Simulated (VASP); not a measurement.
**NaSnBr3: single point with PBE**

The system is NaSnBr3.

```
Na Sn Br
1.0
     5.90057    0.00000    0.00000
     0.00000    5.90057    0.00000
     0.00000    0.00000    5.90057
Na Sn Br
1 1 3
Direct
  0.00000 0.00000 0.00000
  0.50000 0.50000 0.50000
  0.50000 0.50000 0.00000
  0.50000 0.00000 0.50000
  0.00000 0.50000 0.50000
```

```
Program                : VASP 6.6.1
Task                   : single point
Functional             : PBE
Potentials or basis    : VASP PAW PBE potentials, release 64 (Na_pv, Sn_d, Br)
Cutoff                 : 520 eV
k mesh                 : 4 × 4 × 4
Occupations            : gaussian, width 0.01 eV
Spin                   : no spin polarisation
Dipole correction      : no
Further INCAR settings : ALGO = Normal; EDIFF = 1e-07; NBANDS = 29
```

```json
{
  "Pressure": "-0.5 GPa",
  "Band gap on the k mesh": "0.69 eV"
}
```

Levels at points of the mesh, in eV from the valence-band top:
```tsv
k point	band 19	band 20	band 21	band 22	band 23	band 24
(0.00, 0.00, 0.00)	-2.70	-2.70	-2.70	0.89	4.86	4.86
(0.50, 0.00, 0.00)	-2.70	-2.70	-1.86	1.56	2.08	3.15
(0.50, 0.50, 0.00)	-2.94	-2.27	-0.90	1.16	1.16	2.30
(0.50, 0.50, 0.50)	-2.27	-2.27	0.00	0.69	0.69	0.69
```

It took 81 s on 1 thread of Intel(R) Xeon(R) 6975P-C (Granite Rapids) (shared host), peak memory 0.34 GiB.

Caveat: semilocal functionals underestimate gaps, and a narrow one can read as zero; spin-orbit coupling is left out, which moves the levels of the heavy elements. A k mesh can miss the band edges.
